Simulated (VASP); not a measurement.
# BeTe6 (R-3m) in VASP: single point with PBE

Aim: the single point of BeTe6 with PBE.

Program: VASP 6.6.1. These are calculated values, not measurements. Logs are shortened: lines on timing, memory, paths and dates and some standing lists are left out, and cuts for length are marked.

## 1. The cell of the first run

The structure is trigonal, space group R-3m (No. 166). Conventional cell: a = 7.089 Å, b = 7.089 Å, c = 14.278 Å, α = 90.00°, β = 90.00°, γ = 120.00°. Be (site symmetry -3m) has 2 Te at 2.38 Å within 3.1 Å. Within 4.1 Å of Te (site symmetry 2/m) lie 8 Te at 3.13 to 3.54 Å and 2 Be at 3.54 Å. Te (site symmetry -3m) has 12 Te at 3.14 to 4.09 Å within 4.1 Å. Te (site symmetry 3m) has 1 Be at 2.38 Å and 3 Te at 3.13 Å within 3.2 Å.

The cell was generated, and may not be a known phase.

## 2. Single point, PBE

Contents of INCAR:

```
ALGO = Normal ; EDIFF = 1E-6
ENCUT = 600 ; GGA = PE
GGA_COMPAT = False ; ISIF = 2
ISMEAR = 0 ; LASPH = True
LCHARG = False ; LREAL = False
LWAVE = False ; NBANDS = 28
NELM = 120 ; PREC = Accurate
SIGMA = 0.2
```

Contents of KPOINTS:

```
k-points
0
Gamma
  3 3 3
```

Contents of POSCAR:

```
BeTe6
1.0
    3.5444840714      2.0464088327      4.7592380221
   -3.5444840714      2.0464088327      4.7592380221
    0.0000000000     -4.0928176655      4.7592380221
Be Te
1 6
Direct
    0.5000000000      0.5000000000      0.5000000000
    0.0000000000      0.0000000000      0.5000000000
    0.5000000000      0.0000000000      0.0000000000
    0.0000000000      0.5000000000      0.0000000000
    0.0000000000      0.0000000000      0.0000000000
    0.3329953905      0.3329953905      0.3329953905
    0.6670046095      0.6670046095      0.6670046095
```

Potentials or basis: VASP PAW PBE potentials, release 64 (Be, Te).

On the command line:

```
> cat potpaw_PBE.64/Be/POTCAR potpaw_PBE.64/Te/POTCAR > POTCAR
> mpirun -np 1 vasp_std > vasp.out
```

OUTCAR:

```text
EDIFF = 1E-6
   ENCUT = 600
   GGA = PE
   ISIF = 2
   ISMEAR = 0
   LASPH = True
   LREAL = False
   NELM = 120
   PREC = Accurate

 ion  position               nearest neighbor table
   1  0.500  0.500  0.500-   6 2.38   7 2.38
   2  0.000  0.000  0.500-   6 3.13   7 3.13   5 3.14   5 3.14   4 3.54   3 3.54   4 3.54   3 3.54

   3  0.500  0.000  0.000-   6 3.13   7 3.13   5 3.14   5 3.14   2 3.54   2 3.54   4 3.54   4 3.54

   4  0.000  0.500  0.000-   6 3.13   7 3.13   5 3.14   5 3.14   2 3.54   2 3.54   3 3.54   3 3.54

   5  0.000  0.000  0.000-   3 3.14   4 3.14   4 3.14   3 3.14   2 3.14   2 3.14
   6  0.333  0.333  0.333-   1 2.38   2 3.13   3 3.13   4 3.13
   7  0.667  0.667  0.667-   1 2.38   2 3.13   3 3.13   4 3.13

  LATTYP: Found a trigonal (rhomboedric) cell.
 ALAT       =     6.2770616529
 COS(alpha) =     0.3622899444

  Lattice vectors:

 A1 = (   3.5444840714,   2.0464088327,   4.7592380221)
 A2 = (  -3.5444840714,   2.0464088327,   4.7592380221)
 A3 = (   0.0000000000,  -4.0928176655,   4.7592380221)

Analysis of symmetry for initial positions (statically):
=====================================================================
 Subroutine PRICEL returns:
 Original cell was already a primitive cell.

 Routine SETGRP: Setting up the symmetry group for a
 trigonal (rhombohedral) supercell.

 Subroutine GETGRP returns: Found 12 space group operations
 (whereof 12 operations were pure point group operations)
 out of a pool of 12 trial point group operations.

The static configuration has the point symmetry D_3d.

Analysis of symmetry for dynamics (positions and initial velocities):
=====================================================================
 Subroutine PRICEL returns:
 Original cell was already a primitive cell.

 Routine SETGRP: Setting up the symmetry group for a
 trigonal (rhombohedral) supercell.

 Subroutine GETGRP returns: Found 12 space group operations
 (whereof 12 operations were pure point group operations)
 out of a pool of 12 trial point group operations.

The dynamic configuration has the point symmetry D_3d.

 Subroutine INISYM returns: Found 12 space group operations
 (whereof 12 operations are pure point group operations),
[... 85 lines left out ...]
   ENCUT  =  600.0 eV  44.10 Ry    6.64 a.u.  12.54 12.54 12.54*2*pi/ulx,y,z
   NELM   =    120;   NELMIN=  2; NELMDL= -5     # of ELM steps
   EDIFF  = 0.1E-05   stopping-criterion for ELM
   LREAL  =      F    real-space projection
   EDIFFG = 0.1E-04   stopping-criterion for IOM
   NSW    =      0    number of steps for IOM
   IBRION =     -1    ionic relax: 0-MD 1-quasi-New 2-CG
   NFREE  =      0    steps in history (QN), initial steepest desc. (CG)
   ISIF   =      2    stress and relaxation
   ISYM   =      2    0-nonsym 1-usesym 2-fastsym
   POTIM  = 0.5000    time-step for ionic-motion
   TEBEG  =    0.0;   TEEND  =   0.0 temperature during run
   PSTRESS=    0.0 pullay stress
   NELECT =      38.0000    total number of electrons
   NUPDOWN=      -1.0000    fix difference up-down
   EMIN   =  10.00;   EMAX   =-10.00  energy-range for DOS
   EFERMI =   0.00;   METHOD = LEGACY
   ISMEAR =     0;   SIGMA  =   0.20  broadening in eV -4-tet -1-fermi 0-gaus
   EFERMI_NEDOS =   21; number of points for ismear=-14 and -15
   IALGO  =     38    algorithm
   IMIX   =      4    mixing-type and parameters
     AMIX     =   0.40;   BMIX     =  1.00
     AMIX_MAG =   1.60;   BMIX_MAG =  1.00
  volume/ion in A,a.u.               =      29.59       199.68
  Fermi-wavevector in a.u.,A,eV,Ry     =   0.930232  1.757884 11.773554  0.865332
  Thomas-Fermi vector in A             =   2.056599
   LORBIT       =      0    0 simple, 1 ext, 2 COOP (PROOUT), +10 PAW based schemes
   GGA     = PE    functional components
   LHFCALC =     F    Hartree Fock is set to
   AEXX    =    0.0000 exact exchange contribution
   IVDW    =     0    specifies the selected vdW correction
   LEPSILON=     F    determine dielectric tensor
   LRPA    =     F    only Hartree local field effects (RPA)
 non-spin polarized calculation
 Gauss-broadening in eV      SIGMA  =   0.20
  energy-cutoff  :      600.00
  volume of cell :      207.13
 maximum number of plane-waves:      6948
 NGX is ok and might be reduce to    50

 number of electron      37.9999999 magnetization

 Free energy of the ion-electron system (eV)
  ---------------------------------------------------
  ext. energy  EPLUGINS =         0.00000000
  ---------------------------------------------------
  free energy    TOTEN  =       -19.70795297 eV

  energy without entropy =      -19.62262140  energy(sigma->0) =      -19.66528719

 E-fermi :   6.1015     XC(G=0):  -9.3495

 val. band max:        6.0453998700   @ k =   0.3333  -0.0000   0.0000
 cond. band min:       6.2703727561   @ k =  -0.3333   0.3333   0.3333
 fundamental gap:      0.2249728861
 Fermi energy:         6.1015423747

 k-point     1 :       0.0000    0.0000    0.0000
  band No.  band energies     occupation
      1      -7.4071      2.00000
      2      -4.7943      2.00000
      3      -4.7240      2.00000
      4      -4.5688      2.00000
      5      -4.5688      2.00000
      6      -3.1999      2.00000
[... 175 lines left out ...]
     27      10.0707      0.00000
     28      11.2285      0.00000

------------------------ aborting loop because EDIFF is reached ----------------------------------------

  FORCE on cell =-STRESS in cart. coord.  units (eV):
  Direction    XX          YY          ZZ          XY          YZ          ZX
  --------------------------------------------------------------------------------------
  -------------------------------------------------------------------------------------
  Total        0.6360809      0.6360809      0.5999588      0.0000000     -0.0000000     -0.0000000
  in kB        4.9202687      4.9202687      4.6408544      0.0000000     -0.0000000     -0.0000000
  external PRESSURE =       4.8271306 kB  Pullay stress =       0.0000000 kB

 VOLUME and BASIS-vectors are now :
 -----------------------------------------------------------------------------
  energy-cutoff  :      600.00
  volume of cell :      207.13
      direct lattice vectors                 reciprocal lattice vectors
     3.544484071  2.046408833  4.759238022     0.141064254  0.081443485  0.070039223
    -3.544484071  2.046408833  4.759238022    -0.141064254  0.081443485  0.070039223
     0.000000000 -4.092817666  4.759238022     0.000000000 -0.162886970  0.070039223

 POSITION                                       TOTAL-FORCE (eV/Angst)
 -----------------------------------------------------------------------------------
      0.00000     -0.00000      7.13886        -0.000000      0.000000     -0.000000
      0.00000     -2.04641      2.37962         0.000000      0.000000     -0.000000
      1.77224      1.02320      2.37962         0.000000      0.000000     -0.000000
     -1.77224      1.02320      2.37962         0.000000      0.000000     -0.000000
      0.00000      0.00000      0.00000        -0.000000      0.000000     -0.000000
      0.00000     -0.00000      4.75441        -0.000000      0.000000     -0.104674
      0.00000     -0.00000      9.52330        -0.000000     -0.000000      0.104674
 -----------------------------------------------------------------------------------
    total drift:                               -0.000000      0.000000     -0.000000

  FREE ENERGIE OF THE ION-ELECTRON SYSTEM (eV)
  ---------------------------------------------------
  free  energy   TOTEN  =       -19.7079529718 eV

  energy  without entropy=      -19.6226214036  energy(sigma->0) =      -19.66528719
```

stdout:

```text
POSCAR found type information on POSCAR BeTe
 POSCAR found :  2 types and       7 ions
 scaLAPACK will be used
 LDA part: xc-table for (Slater+PW92), standard interpolation
 POSCAR, INCAR and KPOINTS ok, starting setup
 FFT: planning ... GRIDC
 FFT: planning ... GRID_SOFT
 FFT: planning ... GRID
 WAVECAR not read
 entering main loop
```

Wall time 78 s (1 thread of Intel Xeon (Emerald Rapids), shared host); peak memory 0.34 GiB.

Results:

```yaml
Free_energy: -19.7080 eV
Pressure: 0.5 GPa
Largest_force: 0.105 eV/Å
Band_gap_on_the_k_mesh: zero (bands 19 and 20 overlap by 0.74 eV)
```

Forces on the atoms (eV/Å):
```
Be   0.000  0.000  0.000
Te   0.000  0.000  0.000
Te   0.000  0.000  0.000
Te   0.000  0.000  0.000
Te   0.000  0.000  0.000
Te   0.000  0.000 -0.105
Te   0.000  0.000  0.105
```

Levels at points of the mesh, in eV from the Fermi level:
| k point | band 16 | band 17 | band 18 | band 19 | band 20 | band 21 | band 22 | band 23 |
| --- | --- | --- | --- | --- | --- | --- | --- | --- |
| (0.00, 0.00, 0.00) | -1.32 | -1.32 | 0.27 | 0.68 | 1.77 | 1.77 | 2.50 | 2.50 |

Caveat: the k points lie up to 0.37 Å⁻¹ apart, too coarse for converged energies and pressures of a metal; semilocal functionals underestimate gaps, and a narrow one can read as zero; spin-orbit coupling is left out, which moves the levels of the heavy elements.

The gap in the log of VASP goes by the Fermi energy; the results here count the filled bands.